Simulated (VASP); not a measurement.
Runs of VASP 6.6.1 on Ca3SbAs. The structure is that of space group P4mm (No. 99), or close to it. The cells are those of the table. 

```csv
cell,gap on the mesh (eV),largest force (eV/Å)
"a = 5.490, b = 5.490, c = 10.490 Å, 5 atoms",(a),1.34
"a = 5.490, b = 5.490, c = 7.490 Å, 5 atoms",none,1.01
"a = 5.490, b = 5.490, c = 8.490 Å, 5 atoms",0.10,1.23
"a = 5.490, b = 5.490, c = 6.490 Å, 5 atoms",none,0.97
```

Alike in all rows: task single point; level PBEsol; potentials or basis VASP PAW PBE potentials, release 64 (Ca_sv, Sb, As); no spin polarisation; k mesh 3 × 3 × 3; cutoff (eV) 400; smearing fermi-dirac 0.1 eV.

**Question.** Fill in the values left out.

**Answer.** (a) 0.38.

Caveats: some runs use coarse meshes; the PAW data sets were made with another functional, which shifts forces and pressure a little; spin-orbit coupling is left out, which moves the levels of the heavy elements; there is no dipole correction, which matters where the two faces differ (at least some runs); semilocal functionals underestimate gaps, and a narrow one can read as zero (at least some runs).

A k mesh can miss the band edges, and the runs leave out spin-orbit coupling on As, Sb.

A gap of «none» marks levels without a gap at the run's occupations.

Time and hardware: 4 timed runs behind this (PBEsol single point; inputs of 5 atoms) took 24 to 68 s of wall time each, on one MPI rank of Intel Xeon (Emerald Rapids) or Intel Xeon 8481C. Launch command: `mpirun -np 1 vasp_std > vasp.out`. The hosts were shared with other jobs, which can slow a run.
